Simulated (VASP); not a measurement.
A run of VASP 6.6.1 is set up as follows.

File INCAR:

```
SYSTEM = B2Te
ALGO = Normal
EDIFF = 1E-6
ENCUT = 500
GGA = PE
GGA_COMPAT = .FALSE.
ISIF = 2
ISMEAR = 0
LASPH = .TRUE.
LCHARG = .FALSE.
LREAL = .FALSE.
LWAVE = .FALSE.
NBANDS = 21
NELM = 120
PREC = Accurate
SIGMA = 0.1
```

File KPOINTS:

```
k-points
0
G
  12 12 4
  0 0 0
```

Contents of POSCAR:

```
B2Te
1.0
    3.1169440733      0.0000000000      0.0000000000
   -1.5584720367      2.6993527497      0.0000000000
    0.0000000000      0.0000000000     10.7980531646
B Te
4 2
Direct
    0.0000000000      0.0000000000      0.7408182707
    0.0000000000      0.0000000000      0.2408182707
    0.6666666667      0.3333333333      0.2334177424
    0.3333333333      0.6666666667      0.7334177424
    0.3333333333      0.6666666667      0.5257649968
    0.6666666667      0.3333333333      0.0257649968
```

Potentials or basis: VASP PAW PBE potentials, release 64 (B, Te).

The run is started by

```sh
$ cat potpaw_PBE.64/B/POTCAR potpaw_PBE.64/Te/POTCAR > POTCAR
$ mpirun -np 1 vasp_std > vasp.out
```

(1) Estimate the pressure.

(2) What does it give for the band gap on the k mesh?

(3) Predict the largest force.

Results:

(1) 0.0 GPa.

(2) zero (bands 12 and 13 overlap by 5.58 eV).

(3) 0.022 eV/Å.

Caveat: spin-orbit coupling is left out, which moves the levels of the heavy elements; this functional lacks dispersion, which binds layers or chains, so the pressure and a relaxed spacing across them are unreliable.

Time and hardware: the PBE single point behind this (6 atoms in its input) took 49 s of wall time on one MPI rank of Intel Xeon (Emerald Rapids). The host was shared with other jobs.
